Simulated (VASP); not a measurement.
A run of VASP 6.6.1 is set up as follows.

File POSCAR:

```
SnSe
1.0
   11.6721854663      0.0000000000      0.0000000000
    0.0000000000      4.1239907993      0.0000000000
    0.0000000000      0.0000000000      4.6998035038
Sn Se
4 4
Direct
    0.1199647280      0.2500000000      0.1247982966
    0.3800352720      0.7500000000      0.6247982966
    0.6199647280      0.2500000000      0.3752017034
    0.8800352720      0.7500000000      0.8752017034
    0.3520938920      0.2500000000      0.0117193097
    0.1479061080      0.7500000000      0.5117193097
    0.8520938920      0.2500000000      0.4882806903
    0.6479061080      0.7500000000      0.9882806903
```

INCAR.step1

```
SYSTEM = SnSe
ALGO = Normal
EDIFF = 1E-5
ENCUT = 550
GGA = PE
GGA_COMPAT = .False.
ISMEAR = -1
LASPH = .True.
LCHARG = .False.
LREAL = .False.
LWAVE = .True.
NBANDS = 50
NELM = 120
PREC = Accurate
SIGMA = 0.02
```

Contents of INCAR.step2:

```
SYSTEM = SnSe
ALGO = Normal
EDIFF = 1E-6
ENCUT = 550
GGA_COMPAT = .False.
ISIF = 2
ISMEAR = -1
ISTART = 1
LASPH = .True.
LCHARG = .False.
LMIXTAU = .True.
LREAL = .False.
LWAVE = .False.
METAGGA = R2SCAN
NBANDS = 50
NELM = 120
PREC = Accurate
SIGMA = 0.02
```

The input KPOINTS:

```
k-points
0
Gamma
  4 6 6
  0 0 0
```

Potentials or basis: VASP PAW PBE potentials, release 64 (Sn_d, Se).

Command:

```console
$ cat potpaw_PBE.64/Sn_d/POTCAR potpaw_PBE.64/Se/POTCAR > POTCAR
$ cp INCAR.step1 INCAR
$ mpirun -np 1 vasp_std > vasp.out
$ cp INCAR.step2 INCAR
$ mpirun -np 1 vasp_std > vasp.out
```

(1) Estimate the band gap on the k mesh.

(2) Predict the pressure.

Results:

(1) 1.02 eV (least direct gap 1.37 eV).

(2) 0.0 GPa.

Caveat: the PAW data sets were made with another functional, which shifts forces and pressure a little; spin-orbit coupling is left out, which moves the levels of the heavy elements.

**Measured values to compare with.**

“Linear dichroism of the optical properties of SnS and SnSe van der Waals crystals”, 2024, arxiv:2409.17412 reports, for a bulk crystal of SnSe at 300 K: band gap 0.89 eV (indirect).

Against the measured gap of SnSe, 0.89 eV (indirect; 300 K; “Linear dichroism of the optical properties of SnS and SnSe van der Waals crystals”, 2024, arxiv:2409.17412), the calculated 1.02 eV is off by +0.13 eV. 2 values of this kind are on record (0.89 to 0.99 eV); this one was drawn at random. Spin-orbit coupling on Se, Sn is left out. The value is that of r2SCAN on a finite k mesh, which can miss the band edges, without temperature or zero-point motion.

The r2SCAN single point behind this (8 atoms in its input) took 13 min of wall time on one MPI rank of Intel Xeon 6975P-C (Granite Rapids). The host was shared with other jobs.
